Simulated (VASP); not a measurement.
Input of a VASP 6.6.1 run:

The input INCAR:

```
SYSTEM = Fe
ALGO = Normal
EDIFF = 1E-6
ENCUT = 600
GGA = PE
GGA_COMPAT = .False.
ISIF = 2
ISMEAR = -1
LASPH = .True.
LCHARG = .False.
LREAL = .False.
LWAVE = .False.
NBANDS = 10
NELM = 120
PREC = Accurate
SIGMA = 0.1
```

The input KPOINTS:

```
k-points
0
Gamma
  15 15 15
  0 0 0
```

File POSCAR:

```
Fe
1.0
    2.1745196417      0.0000000000      0.0000000000
    0.0000000000      2.1745196417      0.0000000000
    0.0000000000      0.0000000000      2.1745196417
Fe
1
Direct
    0.0000000000      0.0000000000      0.0000000000
```

Potentials or basis: VASP PAW PBE potentials, release 64 (Fe).

The run is started by

```console
$ cat potpaw_PBE.64/Fe/POTCAR > POTCAR
$ mpirun -np 1 vasp_std > vasp.out
```

Q: What does it give for the band gap on the k mesh?

A: Zero (bands 4 and 5 overlap by 3.23 eV).

Q: Predict the pressure.

A: 33.4 GPa.

Caveat: the cell stands under pressure; the run has no spin polarisation. Spin polarisation is off, so any magnetic state and its effect on volume and gap are missing.

Timing: the PBE single point behind this needed 16 s of wall time on one MPI rank of Intel Xeon 8481C. The host was shared, so the time is rough.
